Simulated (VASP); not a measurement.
# CaV (Fm-3m) in VASP: single point with r2SCAN+U

Aim: the single point of CaV with r2SCAN+U.

All numbers are computed with VASP 6.6.1; they aren't measurements. Logs are shortened: lines on timing, memory, paths and dates and some standing lists are left out, and cuts for length are marked.

## 1. The cell of the first run

Symmetry: Fm-3m, No. 225, cubic system. Conventional cell: a = 5.450 Å, b = 5.450 Å, c = 5.450 Å, α = 90.00°, β = 90.00°, γ = 90.00°. Ca (site symmetry m-3m) has 6 V at 2.73 Å within 3.6 Å. V (site symmetry m-3m) has 6 Ca at 2.73 Å within 3.6 Å.

## 2. Single point, r2SCAN+U

File POSCAR:

```
CaV
1.0
    0.0000000000      2.7250170000      2.7250170000
    2.7250170000      0.0000000000      2.7250170000
    2.7250170000      2.7250170000      0.0000000000
Ca V
1 1
Direct
    0.0000000000      0.0000000000      0.0000000000
    0.5000000000      0.5000000000      0.5000000000
```

File INCAR.step1:

```
SYSTEM = CaV
PREC = Accurate
ENCUT = 550
ISMEAR = 0
SIGMA = 0.07
LREAL = .False.
LASPH = .True.
NELM = 200
LMAXMIX = 4
LDAU = .True.
LDAUTYPE = 2
LDAUL = -1 2
LDAUU = 0 3.58
LDAUJ = 0 0
NBANDS = 18
GGA = PE
ALGO = Normal
EDIFF = 1E-5
LWAVE = .True.
LCHARG = .False.
GGA_COMPAT = .False.
```

File INCAR.step2:

```
SYSTEM = CaV
PREC = Accurate
ENCUT = 550
EDIFF = 1E-6
ISMEAR = 0
SIGMA = 0.07
LREAL = .False.
LASPH = .True.
NELM = 200
ALGO = Normal
ISIF = 2
LWAVE = .False.
LCHARG = .True.
LMAXMIX = 4
LDAU = .True.
LDAUTYPE = 2
LDAUL = -1 2
LDAUU = 0 3.58
LDAUJ = 0 0
LDAUPRINT = 1
METAGGA = R2SCAN
LMIXTAU = .True.
LELF = .True.
LVHAR = .True.
NBANDS = 18
ISTART = 1
GGA_COMPAT = .False.
```

File KPOINTS:

```
Automatic mesh
0
Gamma
  6 6 6
  0 0 0
```

Potentials or basis: VASP PAW PBE potentials, release 64 (Ca_sv, V_sv).

Command:

```sh
$ cat potpaw_PBE.64/Ca_sv/POTCAR potpaw_PBE.64/V_sv/POTCAR > POTCAR
$ cp INCAR.step1 INCAR
$ mpirun -np 1 vasp_std > vasp.out
$ cp INCAR.step2 INCAR
$ mpirun -np 1 vasp_std > vasp.out
```

OUTCAR:

```text
SYSTEM = CaV
   PREC = Accurate
   ENCUT = 550
   EDIFF = 1E-6
   ISMEAR = 0
   LREAL = .False.
   LASPH = .True.
   NELM = 200
   ISIF = 2
   METAGGA = R2SCAN
   ISTART = 1

 ion  position               nearest neighbor table
   1  0.000  0.000  0.000-   2 2.73   2 2.73   2 2.73   2 2.73   2 2.73   2 2.73
   2  0.500  0.500  0.500-   1 2.73   1 2.73   1 2.73   1 2.73   1 2.73   1 2.73

  LATTYP: Found a face centered cubic cell.
 ALAT       =     5.4500340000

  Lattice vectors:

 A1 = (   0.0000000000,   2.7250170000,   2.7250170000)
 A2 = (   2.7250170000,   0.0000000000,   2.7250170000)
 A3 = (   2.7250170000,   2.7250170000,   0.0000000000)

Analysis of symmetry for initial positions (statically):
=====================================================================
 Subroutine PRICEL returns:
 Original cell was already a primitive cell.

 Routine SETGRP: Setting up the symmetry group for a
 face centered cubic supercell.

 Subroutine GETGRP returns: Found 48 space group operations
 (whereof 48 operations were pure point group operations)
 out of a pool of 48 trial point group operations.

The static configuration has the point symmetry O_h .

Analysis of symmetry for dynamics (positions and initial velocities):
=====================================================================
 Subroutine PRICEL returns:
 Original cell was already a primitive cell.

 Routine SETGRP: Setting up the symmetry group for a
 face centered cubic supercell.

 Subroutine GETGRP returns: Found 48 space group operations
 (whereof 48 operations were pure point group operations)
 out of a pool of 48 trial point group operations.

The dynamic configuration has the point symmetry O_h .

 Subroutine INISYM returns: Found 48 space group operations
 (whereof 48 operations are pure point group operations),
 and found     1 'primitive' translations

----------------------------------------------------------------------------------------

                                     Primitive cell

  volume of cell :      40.4704

  direct lattice vectors                    reciprocal lattice vectors
     0.000000000  2.725017000  2.725017000    -0.183485094  0.183485094  0.183485094
     2.725017000  0.000000000  2.725017000     0.183485094 -0.183485094  0.183485094
     2.725017000  2.725017000  0.000000000     0.183485094  0.183485094 -0.183485094

  length of vectors
     3.853755999  3.853755999  3.853755999     0.317805505  0.317805505  0.317805505

  position of ions in fractional coordinates (direct lattice)
     0.000000000  0.000000000  0.000000000
     0.500000000  0.500000000  0.500000000

  ion indices of the primitive-cell ions
   primitive index   ion index
                 1           1
                 2           2

----------------------------------------------------------------------------------------

 KPOINTS: Automatic mesh

Automatic generation of k-mesh.
 Grid dimensions read from file:
 generate k-points for:    6    6    6

 Generating k-lattice:

  Cartesian coordinates                     Fractional coordinates (reciprocal lattice)
    -0.030580849  0.030580849  0.030580849     0.166666667  0.000000000  0.000000000
     0.030580849 -0.030580849  0.030580849     0.000000000  0.166666667  0.000000000
     0.030580849  0.030580849 -0.030580849     0.000000000  0.000000000  0.166666667

  Length of vectors
     0.052967584  0.052967584  0.052967584

  Shift w.r.t. Gamma in fractional coordinates (k-lattice)
     0.000000000  0.000000000  0.000000000

 Subroutine IBZKPT returns following result:
 ===========================================

 Found     16 irreducible k-points:

 Following reciprocal coordinates:
            Coordinates               Weight
  0.000000  0.000000  0.000000      1.000000
  0.166667  0.000000  0.000000      8.000000
  0.333333  0.000000  0.000000      8.000000
  0.500000  0.000000  0.000000      4.000000
  0.166667  0.166667  0.000000      6.000000
  0.333333  0.166667  0.000000     24.000000
[... 8 lines left out ...]
 -0.333333  0.333333  0.166667     24.000000
 -0.333333  0.500000  0.166667     12.000000
   k-points           NKPTS =     16   k-points in BZ     NKDIM =     16   number of bands    NBANDS=     18
   number of dos      NEDOS =    301   number of ions     NIONS =      2
   total plane-waves  NPLWV =  27000
   dimension x,y,z NGX =    30 NGY =   30 NGZ =   30
   dimension x,y,z NGXF=    60 NGYF=   60 NGZF=   60
   ions per type =               1   1
   NGX,Y,Z   is equivalent  to a cutoff of  12.94, 12.94, 12.94 a.u.
   NGXF,Y,Z  is equivalent  to a cutoff of  25.88, 25.88, 25.88 a.u.
 SYSTEM =  CaV
   PREC   = accura    normal or accurate (medium, high low for compatibility)
   ISTART =      1    job   : 0-new  1-cont  2-samecut
   ICHARG =      0    charge: 1-file 2-atom 10-const
   ISPIN  =      1    spin polarized calculation?
   LNONCOLLINEAR =      F non collinear calculations
   LSORBIT =      F    spin-orbit coupling
   LASPH  =      T    aspherical Exc in radial PAW
   ENCUT  =  550.0 eV  40.42 Ry    6.36 a.u.   7.37  7.37  7.37*2*pi/ulx,y,z
   NELM   =    200;   NELMIN=  2; NELMDL=  0     # of ELM steps
   EDIFF  = 0.1E-05   stopping-criterion for ELM
   LREAL  =      F    real-space projection
   EDIFFG = 0.1E-04   stopping-criterion for IOM
   NSW    =      0    number of steps for IOM
   IBRION =     -1    ionic relax: 0-MD 1-quasi-New 2-CG
   NFREE  =      0    steps in history (QN), initial steepest desc. (CG)
   ISIF   =      2    stress and relaxation
   ISYM   =      2    0-nonsym 1-usesym 2-fastsym
   POTIM  = 0.5000    time-step for ionic-motion
   TEBEG  =    0.0;   TEEND  =   0.0 temperature during run
   PSTRESS=    0.0 pullay stress
   NELECT =      23.0000    total number of electrons
   NUPDOWN=      -1.0000    fix difference up-down
   EMIN   =  10.00;   EMAX   =-10.00  energy-range for DOS
   EFERMI =   0.00;   METHOD = LEGACY
   ISMEAR =     0;   SIGMA  =   0.07  broadening in eV -4-tet -1-fermi 0-gaus
   EFERMI_NEDOS =   21; number of points for ismear=-14 and -15
   IALGO  =     38    algorithm
   IMIX   =      4    mixing-type and parameters
     AMIX     =   0.40;   BMIX     =  1.00
     AMIX_MAG =   1.60;   BMIX_MAG =  1.00
  volume/ion in A,a.u.               =      20.24       136.55
  Fermi-wavevector in a.u.,A,eV,Ry     =   1.356037  2.562538 25.018890  1.838837
  Thomas-Fermi vector in A             =   2.483074
   LORBIT       =      0    0 simple, 1 ext, 2 COOP (PROOUT), +10 PAW based schemes
 LDA+U is selected, type is set to LDAUTYPE =  2
   angular momentum for each species LDAUL =    -1    2
   U (eV)           for each species LDAUU =   0.0  3.6
   J (eV)           for each species LDAUJ =   0.0  0.0
   METAGGA = R2SCAN    functional components
   LHFCALC =     F    Hartree Fock is set to
   AEXX    =    0.0000 exact exchange contribution
   IVDW    =     0    specifies the selected vdW correction
   LEPSILON=     F    determine dielectric tensor
   LRPA    =     F    only Hartree local field effects (RPA)
 non-spin polarized calculation
 Gauss-broadening in eV      SIGMA  =   0.07
  energy-cutoff  :      550.00
  volume of cell :       40.47
 maximum number of plane-waves:      1243
 NGX is ok and might be reduce to    30

atom =   2  type =  2  l = 2

 onsite density matrix

spin component  1

  0.1122  0.0000 -0.0000  0.0000  0.0000
  0.0000  0.1122 -0.0000  0.0000 -0.0000
 -0.0000 -0.0000  0.6314  0.0000 -0.0000
  0.0000  0.0000  0.0000  0.1122  0.0000
  0.0000 -0.0000 -0.0000  0.0000  0.6314

spin component  2

  0.1122  0.0000 -0.0000  0.0000  0.0000
  0.0000  0.1122 -0.0000  0.0000 -0.0000
 -0.0000 -0.0000  0.6314  0.0000 -0.0000
  0.0000  0.0000  0.0000  0.1122  0.0000
  0.0000 -0.0000 -0.0000  0.0000  0.6314

 occupancies and eigenvectors

  o =  0.1122  v =  0.0844 -0.0106  0.0000 -0.9964  0.0000  0.0000  0.0000  0.0000  0.0000  0.0000      0.0000  0.0000  0.0000  0.0000  0.0000  0.0000  0.0000  0.0000  0.0000  0.0000
  o =  0.1122  v =  0.0000  0.0000  0.0000  0.0000  0.0000  0.0844 -0.0106  0.0000 -0.9964  0.0000      0.0000  0.0000  0.0000  0.0000  0.0000  0.0000  0.0000  0.0000  0.0000  0.0000
  o =  0.1122  v =  0.0000  0.0000  0.0000  0.0000  0.0000  0.9963 -0.0139 -0.0000  0.0845 -0.0000      0.0000  0.0000  0.0000  0.0000  0.0000  0.0000  0.0000  0.0000  0.0000  0.0000
  o =  0.1122  v =  0.9963 -0.0139 -0.0000  0.0845 -0.0000  0.0000  0.0000  0.0000  0.0000  0.0000      0.0000  0.0000  0.0000  0.0000  0.0000  0.0000  0.0000  0.0000  0.0000  0.0000
  o =  0.1122  v = -0.0147 -0.9998 -0.0000  0.0094 -0.0000  0.0000  0.0000  0.0000  0.0000  0.0000      0.0000  0.0000  0.0000  0.0000  0.0000  0.0000  0.0000  0.0000  0.0000  0.0000
  o =  0.1122  v =  0.0000  0.0000  0.0000  0.0000  0.0000 -0.0147 -0.9998 -0.0000  0.0094 -0.0000      0.0000  0.0000  0.0000  0.0000  0.0000  0.0000  0.0000  0.0000  0.0000  0.0000
  o =  0.6314  v = -0.0000  0.0000  0.9998  0.0000  0.0186  0.0000  0.0000  0.0000  0.0000  0.0000      0.0000  0.0000  0.0000  0.0000  0.0000  0.0000  0.0000  0.0000  0.0000  0.0000
  o =  0.6314  v =  0.0000  0.0000  0.0000  0.0000  0.0000 -0.0000  0.0000  0.9998  0.0000  0.0186      0.0000  0.0000  0.0000  0.0000  0.0000  0.0000  0.0000  0.0000  0.0000  0.0000
  o =  0.6314  v =  0.0000  0.0000  0.0000  0.0000  0.0000  0.0000 -0.0000 -0.0186 -0.0000  0.9998      0.0000  0.0000  0.0000  0.0000  0.0000  0.0000  0.0000  0.0000  0.0000  0.0000
  o =  0.6314  v =  0.0000 -0.0000 -0.0186 -0.0000  0.9998  0.0000  0.0000  0.0000  0.0000  0.0000      0.0000  0.0000  0.0000  0.0000  0.0000  0.0000  0.0000  0.0000  0.0000  0.0000

 number of electron      23.0000000 magnetization

 Free energy of the ion-electron system (eV)
  ---------------------------------------------------
  ext. energy  EPLUGINS =         0.00000000
  ---------------------------------------------------
  free energy    TOTEN  =       -13.45098388 eV

  energy without entropy =      -13.42722527  energy(sigma->0) =      -13.43910457

 E-fermi :   5.2817     XC(G=0): -11.2170

 val. band max:        5.2725367156   @ k =   0.5000   0.3333   0.1667
 cond. band min:       5.3058648506   @ k =  -0.3333   0.5000   0.1667
 fundamental gap:      0.0333281350
 Fermi energy:         5.2817360830

 k-point     1 :       0.0000    0.0000    0.0000
  band No.  band energies     occupation
      1     -60.8158      2.00000
      2     -35.6551      2.00000
      3     -33.6379      2.00000
      4     -33.6378      2.00000
      5     -33.6378      2.00000
      6     -15.8562      2.00000
[... 313 lines left out ...]
      5     -33.6330      2.00000
      6     -16.0319      2.00000
[... 10 lines left out ...]
     17       9.9672      0.00000
     18      12.1272      0.00000

------------------------ aborting loop because EDIFF is reached ----------------------------------------

  FORCE on cell =-STRESS in cart. coord.  units (eV):
  Direction    XX          YY          ZZ          XY          YZ          ZX
  --------------------------------------------------------------------------------------
  -------------------------------------------------------------------------------------
  Total        4.5298251      4.5298251      4.5298251      0.0000000      0.0000000      0.0000000
  in kB      179.3305873    179.3305873    179.3305873      0.0000000      0.0000000      0.0000000
  external PRESSURE =     179.3305873 kB  Pullay stress =       0.0000000 kB

 VOLUME and BASIS-vectors are now :
 -----------------------------------------------------------------------------
  energy-cutoff  :      550.00
  volume of cell :       40.47
      direct lattice vectors                 reciprocal lattice vectors
     0.000000000  2.725017000  2.725017000    -0.183485094  0.183485094  0.183485094
     2.725017000  0.000000000  2.725017000     0.183485094 -0.183485094  0.183485094
     2.725017000  2.725017000  0.000000000     0.183485094  0.183485094 -0.183485094

 POSITION                                       TOTAL-FORCE (eV/Angst)
 -----------------------------------------------------------------------------------
      0.00000      0.00000      0.00000        -0.000000      0.000000      0.000000
      2.72502      2.72502      2.72502         0.000000     -0.000000     -0.000000
 -----------------------------------------------------------------------------------
    total drift:                                0.000000      0.000000      0.000000

  FREE ENERGIE OF THE ION-ELECTRON SYSTEM (eV)
  ---------------------------------------------------
  free  energy   TOTEN  =       -13.4509838767 eV

  energy  without entropy=      -13.4272252725  energy(sigma->0) =      -13.43910457
```

It took 2.9 min on 1 thread of Intel Xeon (Emerald Rapids), shared host; peak memory 0.17 GiB.

Results:

* Free energy: -13.4510 eV
* Pressure: 17.9 GPa
* Band gap on the k mesh: zero (an odd number of electrons rules out a gap without spin polarisation)

Levels at points of the mesh, in eV from the Fermi level:
```
           k point  band 8  band 9  band 10  band 11  band 12  band 13  band 14  band 15
(0.00, 0.00, 0.00)  -21.14   -4.91    -1.00    -1.00     0.47     0.47     0.47     6.70
(0.50, 0.00, 0.00)  -21.21   -1.26    -1.15     0.09     0.09     2.36     2.36     3.22
(0.50, 0.50, 0.00)  -21.22   -1.31    -1.23    -0.45     0.42     0.56     2.95     2.95
```

Eigenvalues of the final occupation matrices:
```tsv
site	spin	trace	eigenvalues
site 2 d	1	1.60	0.11 0.11 0.11 0.63 0.63
site 2 d	2	1.60	0.11 0.11 0.11 0.63 0.63
```

Caveat: the cell stands under pressure; the PAW data sets were made with another functional, which shifts forces and pressure a little; U without spin polarisation on a metal has little footing; the U is typed as a test and isn't derived for this compound.

The gap in the log of VASP goes by the Fermi energy; the results here count the filled bands.